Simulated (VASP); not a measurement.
# AgBr in VASP: further runs

AgBr is run at these levels: PBEsol; tasks: single point.

Program: VASP 6.6.1. These are calculated values, not measurements. Logs are shortened: lines on timing, memory, paths and dates and some standing lists are left out, and cuts for length are marked.

### 1 The cell of the first run

The cell holds a wire with vacuum, 2 atoms: a = 9.000 Å, b = 9.300 Å, c = 4.869 Å, α = 90.00°, β = 90.00°, γ = 90.00°.

### 2 Single point, PBEsol, collinear spin, ferromagnetic start

INCAR

```
SYSTEM = AgBr
PREC = Accurate ; ENCUT = 400
EDIFF = 1E-6 ; ISMEAR = 0
SIGMA = 0.05 ; LREAL = .FALSE.
LASPH = .TRUE. ; NELM = 200
ALGO = Normal ; ISIF = 2
LWAVE = .FALSE. ; LCHARG = .FALSE.
ISPIN = 2 ; MAGMOM = 0.5 0.5
LORBIT = 11 ; LMAXMIX = 4
GGA = PS ; NBANDS = 20
GGA_COMPAT = .FALSE.
```

KPOINTS

```
Automatic mesh
0
G
  1 1 13
  0 0 0
```

POSCAR

```
AgBr
1.0
    9.0000000000      0.0000000000      0.0000000000
    0.0000000000      9.3000000000      0.0000000000
    0.0000000000      0.0000000000      4.8691528362
Ag Br
1 1
Direct
    0.5000000000      0.5000000000     -0.0175046591
    0.5000000000      0.5000000000      0.4825046591
```

Potentials or basis: VASP PAW PBE potentials, release 64 (Ag, Br).

Launch:

```
> cat potpaw_PBE.64/Ag/POTCAR potpaw_PBE.64/Br/POTCAR > POTCAR
> mpirun -np 1 vasp_std > vasp.out
```

OUTCAR:

```text
SYSTEM = AgBr
   PREC = Accurate
   ENCUT = 400
   EDIFF = 1E-6
   ISMEAR = 0
   LREAL = .FALSE.
   LASPH = .TRUE.
   NELM = 200
   ISIF = 2
   ISPIN = 2
   LORBIT = 11
   GGA = PS

 ion  position               nearest neighbor table
   1  0.500  0.500  0.982-   2 2.43   2 2.43
   2  0.500  0.500  0.483-   1 2.43   1 2.43

  LATTYP: Found a simple orthorhombic cell.
 ALAT       =     4.8691528362
 B/A-ratio  =     1.8483708158
 C/A-ratio  =     1.9099831763

  Lattice vectors:

 A1 = (   0.0000000000,   0.0000000000,   4.8691528362)
 A2 = (   9.0000000000,   0.0000000000,   0.0000000000)
 A3 = (   0.0000000000,   9.3000000000,   0.0000000000)

Analysis of symmetry for initial positions (statically):
=====================================================================
 Subroutine PRICEL returns:
 Original cell was already a primitive cell.

 Routine SETGRP: Setting up the symmetry group for a
 simple orthorhombic supercell.

 Subroutine GETGRP returns: Found  4 space group operations
 (whereof  4 operations were pure point group operations)
 out of a pool of  8 trial point group operations.

The static configuration has the point symmetry C_2v.

Analysis of symmetry for dynamics (positions and initial velocities):
=====================================================================
 Subroutine PRICEL returns:
 Original cell was already a primitive cell.

 Routine SETGRP: Setting up the symmetry group for a
 simple orthorhombic supercell.

 Subroutine GETGRP returns: Found  4 space group operations
 (whereof  4 operations were pure point group operations)
 out of a pool of  8 trial point group operations.

The dynamic configuration has the point symmetry C_2v.

Analysis of structural, dynamic, and magnetic symmetry:
=====================================================================
 Subroutine PRICEL returns:
 Original cell was already a primitive cell.

 Routine SETGRP: Setting up the symmetry group for a
 simple orthorhombic supercell.

 Subroutine GETGRP returns: Found  4 space group operations
 (whereof  4 operations were pure point group operations)
 out of a pool of  8 trial point group operations.

The overall configuration has the point symmetry C_2v.

 Subroutine INISYM returns: Found  4 space group operations
 (whereof  4 operations are pure point group operations),
 and found     1 'primitive' translations

----------------------------------------------------------------------------------------

                                     Primitive cell

  volume of cell :     407.5481

  direct lattice vectors                    reciprocal lattice vectors
     9.000000000  0.000000000  0.000000000     0.111111111  0.000000000  0.000000000
     0.000000000  9.300000000  0.000000000     0.000000000  0.107526882  0.000000000
     0.000000000  0.000000000  4.869152836     0.000000000  0.000000000  0.205374535

  length of vectors
     9.000000000  9.300000000  4.869152836     0.111111111  0.107526882  0.205374535

  position of ions in fractional coordinates (direct lattice)
     0.500000000  0.500000000  0.982495341
     0.500000000  0.500000000  0.482504659

  ion indices of the primitive-cell ions
   primitive index   ion index
                 1           1
                 2           2

----------------------------------------------------------------------------------------

 KPOINTS: Automatic mesh

Automatic generation of k-mesh.
 Grid dimensions read from file:
 generate k-points for:    1    1   13

 Generating k-lattice:

  Cartesian coordinates                     Fractional coordinates (reciprocal lattice)
     0.111111111  0.000000000  0.000000000     1.000000000  0.000000000  0.000000000
     0.000000000  0.107526882  0.000000000     0.000000000  1.000000000  0.000000000
     0.000000000  0.000000000  0.015798041     0.000000000  0.000000000  0.076923077

  Length of vectors
     0.111111111  0.107526882  0.015798041

  Shift w.r.t. Gamma in fractional coordinates (k-lattice)
     0.000000000  0.000000000  0.000000000

 Subroutine IBZKPT returns following result:
 ===========================================

 Found      7 irreducible k-points:

 Following reciprocal coordinates:
            Coordinates               Weight
  0.000000  0.000000  0.000000      1.000000
  0.000000  0.000000  0.076923      2.000000
  0.000000  0.000000  0.153846      2.000000
  0.000000  0.000000  0.230769      2.000000
  0.000000  0.000000  0.307692      2.000000
  0.000000  0.000000  0.384615      2.000000
  0.000000  0.000000  0.461538      2.000000
   k-points           NKPTS =      7   k-points in BZ     NKDIM =      7   number of bands    NBANDS=     20
   number of dos      NEDOS =    301   number of ions     NIONS =      2
   total plane-waves  NPLWV = 122880
   dimension x,y,z NGX =    60 NGY =   64 NGZ =   32
   dimension x,y,z NGXF=   120 NGYF=  128 NGZF=   64
   ions per type =               1   1
   NGX,Y,Z   is equivalent  to a cutoff of  11.08, 11.44, 10.93 a.u.
   NGXF,Y,Z  is equivalent  to a cutoff of  22.17, 22.88, 21.85 a.u.
 SYSTEM =  AgBr
   PREC   = accura    normal or accurate (medium, high low for compatibility)
   ISTART =      0    job   : 0-new  1-cont  2-samecut
   ICHARG =      2    charge: 1-file 2-atom 10-const
   ISPIN  =      2    spin polarized calculation?
   LNONCOLLINEAR =      F non collinear calculations
   LSORBIT =      F    spin-orbit coupling
   LASPH  =      T    aspherical Exc in radial PAW
   ENCUT  =  400.0 eV  29.40 Ry    5.42 a.u.  14.68 15.17  7.94*2*pi/ulx,y,z
   NELM   =    200;   NELMIN=  2; NELMDL= -5     # of ELM steps
   EDIFF  = 0.1E-05   stopping-criterion for ELM
   LREAL  =      F    real-space projection
   EDIFFG = 0.1E-04   stopping-criterion for IOM
   NSW    =      0    number of steps for IOM
   IBRION =     -1    ionic relax: 0-MD 1-quasi-New 2-CG
   NFREE  =      0    steps in history (QN), initial steepest desc. (CG)
   ISIF   =      2    stress and relaxation
   ISYM   =      2    0-nonsym 1-usesym 2-fastsym
   POTIM  = 0.5000    time-step for ionic-motion
   TEBEG  =    0.0;   TEEND  =   0.0 temperature during run
   PSTRESS=    0.0 pullay stress
   NELECT =      18.0000    total number of electrons
   NUPDOWN=      -1.0000    fix difference up-down
   EMIN   =  10.00;   EMAX   =-10.00  energy-range for DOS
   EFERMI =   0.00;   METHOD = LEGACY
   ISMEAR =     0;   SIGMA  =   0.05  broadening in eV -4-tet -1-fermi 0-gaus
   EFERMI_NEDOS =   21; number of points for ismear=-14 and -15
   IALGO  =     38    algorithm
   IMIX   =      4    mixing-type and parameters
     AMIX     =   0.40;   BMIX     =  1.00
     AMIX_MAG =   1.60;   BMIX_MAG =  1.00
  volume/ion in A,a.u.               =     203.77      1375.14
  Fermi-wavevector in a.u.,A,eV,Ry     =   0.578681  1.093549  4.556209  0.334872
  Thomas-Fermi vector in A             =   1.622085
   LORBIT       =     11    0 simple, 1 ext, 2 COOP (PROOUT), +10 PAW based schemes
   GGA     = PS    functional components
   LHFCALC =     F    Hartree Fock is set to
   AEXX    =    0.0000 exact exchange contribution
   IVDW    =     0    specifies the selected vdW correction
   LEPSILON=     F    determine dielectric tensor
   LRPA    =     F    only Hartree local field effects (RPA)
 spin polarized calculation
 Gauss-broadening in eV      SIGMA  =   0.05
  energy-cutoff  :      400.00
  volume of cell :      407.55
 maximum number of plane-waves:      7420
 NGX is ok and might be reduce to    60
   NGX = 29   NGY = 31   NGZ = 15

 number of electron      17.9999997 magnetization      -0.0003447

 number of electron      17.9999997 magnetization       0.0000057

 Free energy of the ion-electron system (eV)
  ---------------------------------------------------
  ext. energy  EPLUGINS =         0.00000000
  ---------------------------------------------------
  free energy    TOTEN  =        -4.91190346 eV

  energy without entropy =       -4.91190346  energy(sigma->0) =       -4.91190346

 E-fermi :  -5.0453     XC(G=0):  -2.1016

 val. band max:       -5.3489267216   @ k =   0.0000   0.0000   0.4615
 cond. band min:      -2.8432226656   @ k =   0.0000   0.0000   0.0000
 fundamental gap:      2.5057040560
 Fermi energy:        -5.0452578469

 spin component 1

 k-point     1 :       0.0000    0.0000    0.0000
  band No.  band energies     occupation
      1     -18.9912      1.00000
      2      -7.7716      1.00000
      3      -7.7255      1.00000
      4      -7.7254      1.00000
      5      -7.5003      1.00000
      6      -7.3997      1.00000
[... 12 lines left out ...]
     19       4.9397      0.00000
     20       5.1676      0.00000

 k-point     2 :       0.0000    0.0000    0.0769
  band No.  band energies     occupation
      1     -18.9774      1.00000
      2      -8.2950      1.00000
      3      -7.7862      1.00000
      4      -7.7862      1.00000
      5      -7.3993      1.00000
      6      -7.3992      1.00000
[... 12 lines left out ...]
     19       4.8317      0.00000
     20       4.8933      0.00000

 k-point     3 :       0.0000    0.0000    0.1538
  band No.  band energies     occupation
      1     -18.9383      1.00000
      2      -8.9394      1.00000
      3      -7.9246      1.00000
      4      -7.9245      1.00000
      5      -7.3984      1.00000
      6      -7.3983      1.00000
[... 12 lines left out ...]
     19       4.4264      0.00000
     20       4.6374      0.00000

 k-point     4 :       0.0000    0.0000    0.2308
  band No.  band energies     occupation
      1     -18.8818      1.00000
      2      -9.5319      1.00000
      3      -8.0767      1.00000
      4      -8.0767      1.00000
      5      -7.3972      1.00000
      6      -7.3971      1.00000
[... 35 lines left out ...]
     19       3.8544      0.00000
     20       4.5954      0.00000

 k-point     6 :       0.0000    0.0000    0.3846
  band No.  band energies     occupation
      1     -18.7663      1.00000
      2     -10.3686      1.00000
      3      -8.3010      1.00000
      4      -8.3009      1.00000
      5      -7.3948      1.00000
      6      -7.3947      1.00000
[... 12 lines left out ...]
     19       3.9929      0.00000
     20       4.0183      0.00000

 k-point     7 :       0.0000    0.0000    0.4615
  band No.  band energies     occupation
      1     -18.7355      1.00000
      2     -10.5496      1.00000
      3      -8.3492      1.00000
      4      -8.3492      1.00000
      5      -7.3941      1.00000
      6      -7.3941      1.00000
[... 12 lines left out ...]
     19       3.8358      0.00000
     20       3.8474      0.00000
 Fermi energy:        -5.0452578469

 spin component 2

 k-point     1 :       0.0000    0.0000    0.0000
  band No.  band energies     occupation
      1     -18.9912      1.00000
      2      -7.7716      1.00000
      3      -7.7255      1.00000
      4      -7.7254      1.00000
      5      -7.5003      1.00000
      6      -7.3997      1.00000
[... 12 lines left out ...]
     19       4.9444      0.00000
     20       5.1690      0.00000

 k-point     2 :       0.0000    0.0000    0.0769
  band No.  band energies     occupation
      1     -18.9774      1.00000
      2      -8.2950      1.00000
      3      -7.7862      1.00000
      4      -7.7862      1.00000
      5      -7.3993      1.00000
      6      -7.3992      1.00000
[... 12 lines left out ...]
     19       4.8367      0.00000
     20       4.8952      0.00000

 k-point     3 :       0.0000    0.0000    0.1538
  band No.  band energies     occupation
      1     -18.9383      1.00000
      2      -8.9394      1.00000
      3      -7.9246      1.00000
      4      -7.9245      1.00000
      5      -7.3984      1.00000
      6      -7.3983      1.00000
[... 12 lines left out ...]
     19       4.4328      0.00000
     20       4.6409      0.00000

 k-point     4 :       0.0000    0.0000    0.2308
  band No.  band energies     occupation
      1     -18.8818      1.00000
      2      -9.5319      1.00000
      3      -8.0767      1.00000
      4      -8.0767      1.00000
      5      -7.3972      1.00000
      6      -7.3971      1.00000
[... 38 lines left out ...]
 k-point     6 :       0.0000    0.0000    0.3846
  band No.  band energies     occupation
      1     -18.7663      1.00000
      2     -10.3686      1.00000
      3      -8.3010      1.00000
      4      -8.3009      1.00000
      5      -7.3948      1.00000
      6      -7.3947      1.00000
[... 12 lines left out ...]
     19       4.0009      0.00000
     20       4.0339      0.00000

 k-point     7 :       0.0000    0.0000    0.4615
  band No.  band energies     occupation
      1     -18.7355      1.00000
      2     -10.5496      1.00000
      3      -8.3492      1.00000
      4      -8.3492      1.00000
      5      -7.3942      1.00000
      6      -7.3941      1.00000
[... 12 lines left out ...]
     19       3.8366      0.00000
     20       3.8657      0.00000

------------------------ aborting loop because EDIFF is reached ----------------------------------------

  FORCE on cell =-STRESS in cart. coord.  units (eV):
  Direction    XX          YY          ZZ          XY          YZ          ZX
  --------------------------------------------------------------------------------------
  -------------------------------------------------------------------------------------
  Total       -0.0569317     -0.0567596     -0.0364835      0.0000000      0.0000000      0.0000000
  in kB       -0.2238135     -0.2231369     -0.1434259      0.0000000      0.0000000      0.0000000
  external PRESSURE =      -0.1967921 kB  Pullay stress =       0.0000000 kB

 VOLUME and BASIS-vectors are now :
 -----------------------------------------------------------------------------
  energy-cutoff  :      400.00
  volume of cell :      407.55
      direct lattice vectors                 reciprocal lattice vectors
     9.000000000  0.000000000  0.000000000     0.111111111  0.000000000  0.000000000
     0.000000000  9.300000000  0.000000000     0.000000000  0.107526882  0.000000000
     0.000000000  0.000000000  4.869152836     0.000000000  0.000000000  0.205374535

 POSITION                                       TOTAL-FORCE (eV/Angst)
 -----------------------------------------------------------------------------------
      4.50000      4.65000      4.78392         0.000000      0.000000      0.000581
      4.50000      4.65000      2.34939         0.000000      0.000000     -0.000581
 -----------------------------------------------------------------------------------
    total drift:                                0.000000      0.000000     -0.000636

  FREE ENERGIE OF THE ION-ELECTRON SYSTEM (eV)
  ---------------------------------------------------
  free  energy   TOTEN  =        -4.9119034635 eV

  energy  without entropy=       -4.9119034635  energy(sigma->0) =       -4.91190346

 total charge

# of ion       s       p       d       tot
------------------------------------------
    1        0.310   0.174   9.320   9.805
    2        1.582   3.252   0.029   4.863
--------------------------------------------------
tot          1.892   3.426   9.350  14.668

 magnetization (x)

# of ion       s       p       d       tot
------------------------------------------
    1       -0.000  -0.000  -0.000  -0.000
    2        0.000  -0.000   0.000  -0.000
--------------------------------------------------
tot         -0.000  -0.000  -0.000  -0.000
```

It took 81 s on 1 thread of Intel Xeon Platinum 8488C (Sapphire Rapids), shared host; peak memory 0.46 GiB.

What came out:

```
Free energy                                           : -4.9119 eV
Band gap on the k mesh                                : 2.51 eV, indirect (least direct gap 3.67 eV)
Net moment                                            : 0.00 μB per cell
Valence electrons inside the program's atomic spheres : Ag 9.80; Br 4.86
```

Levels at points of the mesh, in eV from the valence-band top:
Spin up:
```
           k point  band 6  band 7  band 8  band 9  band 10  band 11  band 12  band 13
(0.00, 0.00, 0.00)   -2.05   -2.05   -1.17   -1.17     2.51     6.01     6.40     6.46
```
Spin down:
```
           k point  band 5  band 6  band 7  band 8  band 9  band 10  band 11  band 12  band 13  band 14
(0.00, 0.00, 0.00)   -2.15   -2.05   -2.05   -1.17   -1.17     2.51     6.02     6.40     6.46     7.03
```

Caveat: the PAW data sets were made with another functional, which shifts forces and pressure a little.

(Part 1 of 2 ends here.)
